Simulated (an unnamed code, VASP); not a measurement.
# InSb in VASP and in the unnamed code

```xyz
2
Lattice="3.0941 0.0000 0.0000 0.0000 6.2818 0.0000 0.0000 0.0000 3.0985" Properties=species:S:1:pos:R:3 pbc="T T T"
In    0.0000    0.0000   -0.4012
Sb    0.0000    3.1409    2.7251
```

Alike in both runs: functional PBE; k mesh 6 × 4 × 6; occupations gaussian, width 0.1 eV; no spin polarisation.

The unnamed code relaxed the structure, and its values are those at the end. VASP's run is a single point on that final structure, the one shown.

|  | VASP | unnamed code |
| --- | --- | --- |
| version | VASP 6.6.1 | unnamed code |
| potentials or method | VASP PAW PBE potentials, release 64 (In_d, Sb), cutoff 520 eV | scalar-relativistic, plane waves, PAW |
| valence electrons in the cell | 18 | 28 |

```tsv
	VASP	unnamed code	unnamed code less VASP
gap on the k mesh at the Fermi level (eV)	none	none	-
pressure (GPa)	-0.2	-0.2	+0.02
```

A gap of «none» marks a metal or a gap that the smearing closes. VASP's potentials hold 18 valence electrons a cell and the unnamed code's 28, so a difference there can come from the potentials and not from the codes.

Spin-orbit coupling is off throughout.

Time and hardware:

- unnamed code: 21 s of wall time on 1 thread of an Intel Xeon 6975P-C (Granite Rapids), started by `dft run input.yaml --threads 1 --pin off --max-ram 2560MiB --backend cpu --events-out ev --progress --plain --runs-dir out`.

Each time is that of a single run on a host shared with other jobs, which can slow it. The unnamed code's time covers its whole relaxation, of 9 steps. The unnamed code was a development build. These times show the scale of the cost.
